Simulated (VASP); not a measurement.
Re, 1 atom in the cell. It takes space group Im-3m (No. 229, cubic). Conventional cell: a = 3.071 Å, b = 3.071 Å, c = 3.071 Å, α = 90.00°, β = 90.00°, γ = 90.00°. Within 3.5 Å of Re (site symmetry m-3m) lie 14 Re at 2.66 to 3.07 Å. This isn't the form of Re at room conditions, which is hcp.

| Property | Result |
| --- | --- |
| Program | VASP 6.6.1 |
| Task | single point |
| Functional | LDA |
| Potentials or basis | VASP PAW LDA potentials, release 64 (Re) |
| Cutoff | 520 eV |
| k mesh | 19 × 19 × 19 |
| Occupations | fermi-dirac, width 0.05 eV |
| Spin | non-collinear spin, zero start, spin-orbit coupling |
| Starting moments | [[0.0, 0.0, 0.0]] μB |
| Dipole correction | no |
| Further INCAR settings | ALGO = Normal; EDIFF = 1e-07; NBANDS = 18 |

Potentials or basis: VASP PAW LDA potentials, release 64 (Re).

Command:

```sh
$ cat potpaw_LDA.64/Re/POTCAR > POTCAR
$ mpirun -np 1 vasp_ncl > vasp.out
```

Hardware: 1 thread of Intel(R) Xeon(R) 6975P-C (Granite Rapids), with other jobs on the host.

Q: How long does it take, and how much memory?

A: It took 47 s on 1 thread of Intel(R) Xeon(R) 6975P-C (Granite Rapids) (shared host), peak memory 0.2 GiB. Counts: scf iterations 13, k points 220.
